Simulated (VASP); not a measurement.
# TePdO in VASP: further runs

The runs below take TePdO through relaxation of cell and atoms, with PBE, r2SCAN.

Everything below comes from runs of VASP 6.6.1. Logs are shortened: lines on timing, memory, paths and dates and some standing lists are left out, and cuts for length are marked.

### Step 1. The cell of the first run

The cell holds a slab with vacuum, 3 atoms: a = 3.193 Å, b = 3.193 Å, c = 18.000 Å, α = 90.00°, β = 90.00°, γ = 120.00°.

### Step 2. Relaxation of cell and atoms, PBE

File INCAR:

```
PREC     = Accurate       # precision mode
ENCUT    = 700            # plane-wave cutoff, eV
EDIFF    = 1E-7           # SCF threshold, eV
ISMEAR   = -1             # smearing method
SIGMA    = 0.02           # smearing width, eV
LREAL    = False          # projectors in reciprocal space
LASPH    = True           # aspherical terms in the spheres
NELM     = 120            # most SCF steps
ALGO     = Normal         # electronic algorithm
ISIF     = 3              # what is computed and relaxed
LWAVE    = False          # write WAVECAR
LCHARG   = False          # write CHGCAR
LDIPOL   = True         
IDIPOL   = 3            
DIPOL    = 0.5 0.5 0.500
GGA      = PE             # functional
IBRION   = 2              # ionic algorithm
NSW      = 80             # ionic steps
EDIFFG   = -0.005         # ionic threshold
GGA_COMPAT= False        
NELMIN   = 4            
NELMDL   = -8           
LATTICE_CONSTRAINTS= .TRUE. .TRUE. .FALSE.
```

File KPOINTS:

```
Automatic mesh
0
Gamma
  12 12 1
```

File POSCAR:

```
TePdO
1.0
    3.1930073300      0.0000000000      0.0000000000
   -1.5965036650      2.7652254622      0.0000000000
    0.0000000000      0.0000000000     18.0000000000
Pd O Te
1 1 1
Direct
    0.3333333333      0.6666666667      0.5000000000
    0.6666666667      0.3333333333      0.5865994989
    0.6666666667      0.3333333333      0.4134005011
```

Potentials or basis: VASP PAW PBE potentials, release 64 (Pd, O, Te).

Command:

```bash
$ cat potpaw_PBE.64/Pd/POTCAR potpaw_PBE.64/O/POTCAR potpaw_PBE.64/Te/POTCAR > POTCAR
$ mpirun -np 1 vasp_std > vasp.out
```

OUTCAR:

```text
PREC = Accurate
   ENCUT = 700
   EDIFF = 1E-7
   ISMEAR = -1
   LREAL = False
   LASPH = True
   NELM = 120
   ISIF = 3
   GGA = PE
   IBRION = 2
   NSW = 80
   EDIFFG = -0.005
   NELMIN = 4
   NELMDL = -8

 ion  position               nearest neighbor table
   1  0.333  0.667  0.500-   2 2.41   3 2.41   2 2.41   3 2.41   2 2.41   3 2.41
   2  0.667  0.333  0.587-   1 2.41   1 2.41   1 2.41
   3  0.667  0.333  0.413-   1 2.41   1 2.41   1 2.41

  LATTYP: Found a hexagonal cell.
 ALAT       =     3.1930073300
 C/A-ratio  =     5.6373187217

  Lattice vectors:

 A1 = (   3.1930073300,   0.0000000000,   0.0000000000)
 A2 = (  -1.5965036650,   2.7652254622,   0.0000000000)
 A3 = (   0.0000000000,   0.0000000000,  18.0000000000)

Analysis of symmetry for initial positions (statically):
=====================================================================
 Subroutine PRICEL returns:
 Original cell was already a primitive cell.

 Routine SETGRP: Setting up the symmetry group for a
 hexagonal supercell.

 Subroutine GETGRP returns: Found  6 space group operations
 (whereof  6 operations were pure point group operations)
 out of a pool of 24 trial point group operations.

The static configuration has the point symmetry C_3v.

Analysis of symmetry for dynamics (positions and initial velocities):
=====================================================================
 Subroutine PRICEL returns:
 Original cell was already a primitive cell.

 Routine SETGRP: Setting up the symmetry group for a
 hexagonal supercell.

 Subroutine GETGRP returns: Found  6 space group operations
 (whereof  6 operations were pure point group operations)
 out of a pool of 24 trial point group operations.

The dynamic configuration has the point symmetry C_3v.

 Subroutine INISYM returns: Found  6 space group operations
 (whereof  6 operations are pure point group operations),
 and found     1 'primitive' translations

----------------------------------------------------------------------------------------

                                     Primitive cell

  volume of cell :     158.9289

  direct lattice vectors                    reciprocal lattice vectors
     3.193007330  0.000000000  0.000000000     0.313184373  0.180817082  0.000000000
    -1.596503665  2.765225462  0.000000000     0.000000000  0.361634165  0.000000000
     0.000000000  0.000000000 18.000000000     0.000000000  0.000000000  0.055555556

  length of vectors
     3.193007330  3.193007330 18.000000000     0.361634165  0.361634165  0.055555556

  position of ions in fractional coordinates (direct lattice)
     0.333333333  0.666666667  0.500000000
     0.666666667  0.333333333  0.586599499
     0.666666667  0.333333333  0.413400501

  ion indices of the primitive-cell ions
   primitive index   ion index
                 1           1
                 2           2
                 3           3

----------------------------------------------------------------------------------------

 KPOINTS: Automatic mesh

Automatic generation of k-mesh.
 Grid dimensions read from file:
 generate k-points for:   12   12    1

 Generating k-lattice:

  Cartesian coordinates                     Fractional coordinates (reciprocal lattice)
     0.026098698  0.015068090  0.000000000     0.083333333  0.000000000  0.000000000
     0.000000000  0.030136180  0.000000000     0.000000000  0.083333333  0.000000000
     0.000000000  0.000000000  0.055555556     0.000000000  0.000000000  1.000000000

  Length of vectors
     0.030136180  0.030136180  0.055555556

  Shift w.r.t. Gamma in fractional coordinates (k-lattice)
     0.000000000  0.000000000  0.000000000

 Subroutine IBZKPT returns following result:
[... 34 lines left out ...]
   PREC   = accura    normal or accurate (medium, high low for compatibility)
   ISTART =      0    job   : 0-new  1-cont  2-samecut
   ICHARG =      2    charge: 1-file 2-atom 10-const
   ISPIN  =      1    spin polarized calculation?
   LNONCOLLINEAR =      F non collinear calculations
   LSORBIT =      F    spin-orbit coupling
   LASPH  =      T    aspherical Exc in radial PAW
   ENCUT  =  700.0 eV  51.45 Ry    7.17 a.u.   6.89  6.89 38.83*2*pi/ulx,y,z
   NELM   =    120;   NELMIN=  4; NELMDL= -8     # of ELM steps
   EDIFF  = 0.1E-06   stopping-criterion for ELM
   LREAL  =      F    real-space projection
   EDIFFG = -.5E-02   stopping-criterion for IOM
   NSW    =     80    number of steps for IOM
   IBRION =      2    ionic relax: 0-MD 1-quasi-New 2-CG
   NFREE  =      1    steps in history (QN), initial steepest desc. (CG)
   ISIF   =      3    stress and relaxation
   ISYM   =      2    0-nonsym 1-usesym 2-fastsym
   POTIM  = 0.5000    time-step for ionic-motion
   TEBEG  =    0.0;   TEEND  =   0.0 temperature during run
   PSTRESS=    0.0 pullay stress
   NELECT =      22.0000    total number of electrons
   NUPDOWN=      -1.0000    fix difference up-down
   EMIN   =  10.00;   EMAX   =-10.00  energy-range for DOS
   EFERMI =   0.00;   METHOD = LEGACY
   ISMEAR =    -1;   SIGMA  =   0.02  broadening in eV -4-tet -1-fermi 0-gaus
   EFERMI_NEDOS =   21; number of points for ismear=-14 and -15
   IALGO  =     38    algorithm
   IMIX   =      4    mixing-type and parameters
     AMIX     =   0.40;   BMIX     =  1.00
     AMIX_MAG =   1.60;   BMIX_MAG =  1.00
  volume/ion in A,a.u.               =      52.98       357.50
  Fermi-wavevector in a.u.,A,eV,Ry     =   0.846866  1.600345  9.757856  0.717182
  Thomas-Fermi vector in A             =   1.962281
   LORBIT       =      0    0 simple, 1 ext, 2 COOP (PROOUT), +10 PAW based schemes
   GGA     = PE    functional components
   LHFCALC =     F    Hartree Fock is set to
   AEXX    =    0.0000 exact exchange contribution
   IVDW    =     0    specifies the selected vdW correction
   LEPSILON=     F    determine dielectric tensor
   LRPA    =     F    only Hartree local field effects (RPA)
 conjugate gradient relaxation of ions
 non-spin polarized calculation
  energy-cutoff  :      700.00
  volume of cell :      158.93
 maximum number of plane-waves:      6702
 NGX is ok and might be reduce to    28
   NGX = 13   NGY = 13   NGZ = 77

--------------------------------------- Ionic step        1  -------------------------------------------

 number of electron      22.0000001 magnetization

 Free energy of the ion-electron system (eV)
  ---------------------------------------------------
  ext. energy  EPLUGINS =         0.00000000
  ---------------------------------------------------
  free energy    TOTEN  =       -11.07393786 eV

  energy without entropy =      -11.06750076  energy(sigma->0) =      -11.07071931

------------------------ aborting loop because EDIFF is reached ----------------------------------------

  FORCE on cell =-STRESS in cart. coord.  units (eV):
  Direction    XX          YY          ZZ          XY          YZ          ZX
  --------------------------------------------------------------------------------------
  -------------------------------------------------------------------------------------
  Total        6.8516476      6.8516476      2.3521614      0.0000000      0.0000000      0.0000000
  in kB       69.0720957     69.0720957     23.7123571      0.0000000      0.0000000      0.0000000
  external PRESSURE =      53.9521829 kB  Pullay stress =       0.0000000 kB
[... 18 lines left out ...]
  FREE ENERGIE OF THE ION-ELECTRON SYSTEM (eV)
  ---------------------------------------------------
  free  energy   TOTEN  =       -11.0739378635 eV

  energy  without entropy=      -11.0675007645  energy(sigma->0) =      -11.07071931

 dipolmoment           0.000000      0.000000     -0.086000 electrons x Angstroem

--------------------------------------- Ionic step        2  -------------------------------------------

 number of electron      21.9999996 magnetization

------------------------ aborting loop because EDIFF is reached ----------------------------------------
[... 63 lines left out ...]
  FREE ENERGIE OF THE ION-ELECTRON SYSTEM (eV)
  ---------------------------------------------------
  free  energy   TOTEN  =       -12.1285946983 eV

  energy  without entropy=      -12.1170640166  energy(sigma->0) =      -12.12282936

[... ionic steps 4 to 13 ...]

--------------------------------------- Ionic step       14  -------------------------------------------

 number of electron      21.9999998 magnetization

------------------------ aborting loop because EDIFF is reached ----------------------------------------
[... 69 lines left out ...]
--------------------------------------- Ionic step       16  -------------------------------------------

 number of electron      21.9999998 magnetization

 dipolmoment           0.000000      0.000000      0.137863 electrons x Angstroem

 Free energy of the ion-electron system (eV)
  ---------------------------------------------------
  ext. energy  EPLUGINS =         0.00000000
  ---------------------------------------------------
  free energy    TOTEN  =       -12.56311863 eV

  energy without entropy =      -12.55400831  energy(sigma->0) =      -12.55856347

 E-fermi :  -1.5597     XC(G=0):  -4.0874

 val. band max:       -1.5711393381   @ k =   0.2500   0.2500   0.0000
 cond. band min:      -1.5399289209   @ k =   0.3333   0.1667   0.0000
 fundamental gap:      0.0312104171
 Fermi energy:        -1.5596858243

 k-point     1 :       0.0000    0.0000    0.0000
  band No.  band energies     occupation
      1     -19.5562      2.00000
      2     -15.1004      2.00000
      3      -7.0739      2.00000
      4      -6.7769      2.00000
      5      -6.7769      2.00000
      6      -5.6428      2.00000
      7      -4.4302      2.00000
      8      -4.4302      2.00000
      9      -1.9750      2.00000
     10      -1.0301      0.00000
     11      -1.0301      0.00000
     12       1.2095      0.00000
     13       1.5515      0.00000
     14       1.5515      0.00000
[... 313 lines left out ...]
      4      -6.6275      2.00000
      5      -6.0514      2.00000
      6      -5.9480      2.00000
      7      -5.3434      2.00000
      8      -4.4257      2.00000
      9      -4.3417      2.00000
     10      -3.5561      2.00000
     11      -2.2452      2.00000
     12      -1.9626      2.00000
     13      -1.0578      0.00000
     14       3.0343      0.00000
     15       4.2120      0.00000

------------------------ aborting loop because EDIFF is reached ----------------------------------------

 vacuum level on the upper side and lower side of the slab       (xc-potential included)         1.290        -1.322

  FORCE on cell =-STRESS in cart. coord.  units (eV):
  Direction    XX          YY          ZZ          XY          YZ          ZX
  --------------------------------------------------------------------------------------
  -------------------------------------------------------------------------------------
  Total        0.0034098      0.0034098     -0.0246517     -0.0000000     -0.0000000      0.0000000
  in kB        0.0325488      0.0325488     -0.2353160     -0.0000000     -0.0000000      0.0000000
  external PRESSURE =      -0.0567395 kB  Pullay stress =       0.0000000 kB
[... 18 lines left out ...]
  FREE ENERGIE OF THE ION-ELECTRON SYSTEM (eV)
  ---------------------------------------------------
  free  energy   TOTEN  =       -12.5631186338 eV

  energy  without entropy=      -12.5540083098  energy(sigma->0) =      -12.55856347

 reached required accuracy - stopping structural energy minimisation

 vacuum level on the upper side and lower side of the slab         5.346         2.671
```

It took 11 min on 1 thread of Intel Xeon 6975P-C (Granite Rapids), shared host; peak memory 0.44 GiB.

What came out:

```
Free energy                           : -12.5631 eV
Relaxed cell                          : a = 3.281 Å, b = 3.281 Å, c = 18.000 Å, α = 90.00°, β = 90.00°, γ = 120.00°
Space group after relaxing (to 0.1 Å) : P3m1 (No. 156)
Energy gained by relaxing             : 496.4 meV/atom
Ionic steps                           : 16
Band gap on the k mesh                : zero (bands 11 and 12 overlap by 0.93 eV)
```

The path:
```
step  energy change (eV)  largest force (eV/Å)  pressure (GPa)  volume (Å³)
   1              0.0000                5.8828            5.40       158.93
   2             -0.8789                1.7616           -4.02       195.88
   3             -1.0547                1.9416           -2.29       181.39
   4             -1.3805                1.0180           -0.94       173.60
   5             -1.4634                0.3924            0.65       168.18
   6             -1.4634                0.3663            0.74       167.92
   7             -1.4829                0.1105            0.04       171.50
   8             -1.4829                0.1057            0.03       171.58
   9             -1.4839                0.0972            0.03       171.23
  10             -1.4863                0.0730            0.04       170.16
  11             -1.4887                0.0405            0.08       168.02
  12             -1.4887                0.0397            0.10       167.46
  13             -1.4884                0.0818           -0.23       168.45
  14             -1.4891                0.0393           -0.04       167.87
  15             -1.4891                0.0378           -0.03       167.85
  16             -1.4892                0.0016           -0.01       167.84
```

Final structure:
```cif
data_structure
_symmetry_space_group_name_H-M 'P 1'
_symmetry_Int_Tables_number 1
_cell_length_a 3.2813
_cell_length_b 3.2813
_cell_length_c 18.0000
_cell_angle_alpha 90.000
_cell_angle_beta 90.000
_cell_angle_gamma 120.000
_cell_volume 167.84
loop_
_atom_site_label
_atom_site_type_symbol
_atom_site_fract_x
_atom_site_fract_y
_atom_site_fract_z
_atom_site_occupancy
Pd1 Pd 0.33333 0.66667 0.52274 1
O1 O 0.66667 0.33333 0.57427 1
Te1 Te 0.66667 0.33333 0.40299 1
```

Caveat: the relaxation moved the vacuum too, so the length across it says nothing of the material; spin-orbit coupling is left out, which moves the levels of the heavy elements.

(Continued in part 2 of 2.)

The gap in the log of VASP goes by the Fermi energy; the results here count the filled bands.